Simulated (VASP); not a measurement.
A run of VASP 6.6.1 is set up as follows.

POSCAR

```
TePb
1.0
    0.0163395415      3.2760780637      3.2760780637
    3.2760780637      0.0163395415      3.2760780637
    3.2760780637      3.2760780637      0.0163395415
Te Pb
1 1
Direct
    0.5000000000      0.5000000000      0.5000000000
    0.0000000000      0.0000000000      0.0000000000
```

INCAR.step1

```
SYSTEM = TePb
ALGO = Normal
EDIFF = 1E-5
ENCUT = 550
GGA = PE
GGA_COMPAT = .FALSE.
ISMEAR = 0
LASPH = .TRUE.
LCHARG = .FALSE.
LREAL = .FALSE.
LWAVE = .TRUE.
NBANDS = 17
NELM = 120
PREC = Accurate
SIGMA = 0.01
```

INCAR.step2

```
SYSTEM = TePb
ALGO = Normal
EDIFF = 1E-6
ENCUT = 550
GGA_COMPAT = .FALSE.
ISIF = 2
ISMEAR = 0
ISTART = 1
LASPH = .TRUE.
LCHARG = .TRUE.
LELF = .TRUE.
LMIXTAU = .TRUE.
LREAL = .FALSE.
LVHAR = .TRUE.
LWAVE = .FALSE.
METAGGA = R2SCAN
NBANDS = 17
NELM = 120
PREC = Accurate
SIGMA = 0.01
```

KPOINTS

```
k-points
0
G
  6 6 6
  0 0 0
```

Potentials or basis: VASP PAW PBE potentials, release 64 (Te, Pb_d).

Run with:

```console
$ cat potpaw_PBE.64/Te/POTCAR potpaw_PBE.64/Pb_d/POTCAR > POTCAR
$ cp INCAR.step1 INCAR
$ mpirun -np 1 vasp_std > vasp.out
$ cp INCAR.step2 INCAR
$ mpirun -np 1 vasp_std > vasp.out
```

(1) Predict the pressure.

(2) Predict the band gap on the k mesh.

Answers

(1) 0.0 GPa.

(2) 1.04 eV (least direct gap 1.09 eV).

Caveat: the cell differs from its parent crystal (equal xy, yz and zx engineering shears of +0.5 %); the PAW data sets were made with another functional, which shifts forces and pressure a little; spin-orbit coupling is left out, which moves the levels of the heavy elements.

Cost: the r2SCAN single point behind this (2 atoms in its input) took 5.3 min on one MPI rank of Intel Xeon 8481C. The host was shared, so the time is rough.
